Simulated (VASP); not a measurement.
Here is a VASP 6.6.1 calculation.

INCAR

```
ALGO = Normal
EDIFF = 1E-6
ENCUT = 520
GGA = PE
ISIF = 2
ISMEAR = 0
LASPH = True
LCHARG = True
LELF = True
LREAL = False
LVHAR = True
LWAVE = False
NBANDS = 24
NELM = 100
PREC = Accurate
SIGMA = 0.1
```

File KPOINTS:

```
k-points
0
Gamma
  15 15 4
```

File POSCAR:

```
ZrBr2Cl
1.0
    3.6276177840      0.0000000000      0.0000000000
   -1.8138088920      3.1416091562      0.0000000000
    0.0000000000      0.0000000000     12.5323243365
Zr Br Cl
1 2 1
Direct
    0.0000000000      0.0000000000      0.0000000000
    0.0000000000      0.0000000000      0.8036292622
    0.0000000000      0.0000000000      0.1963707378
    0.0000000000      0.0000000000      0.5000000000
```

Potentials or basis: VASP PAW PBE potentials, release 64 (Zr_sv, Br, Cl).

The run is started by

```sh
$ cat potpaw_PBE.64/Zr_sv/POTCAR potpaw_PBE.64/Br/POTCAR potpaw_PBE.64/Cl/POTCAR > POTCAR
$ mpirun -np 1 vasp_std > vasp.out
```

Task: Predict the largest force.

Result: 0.011 eV/Å.

Task: Estimate the pressure.

Result: 0.0 GPa.

Task: Estimate the band gap on the k mesh.

Result: Zero (an odd number of electrons rules out a gap without spin polarisation).

Forces in eV/Å, atoms in the order of the input:
```
Zr   0.000  0.000  0.000
Br   0.000  0.000 -0.011
Br   0.000  0.000  0.011
Cl   0.000  0.000  0.000
```

Caveat: this functional lacks dispersion, which binds layers or chains, so the pressure and a relaxed spacing across them are unreliable; an odd number of electrons without spin polarisation forces a metal; a magnetic or distorted state may lie lower.

Timing: the PBE single point behind this (4 atoms in its input) took 3.2 min of wall time on one MPI rank of Intel Xeon 6975P-C (Granite Rapids). The host was shared with other jobs.
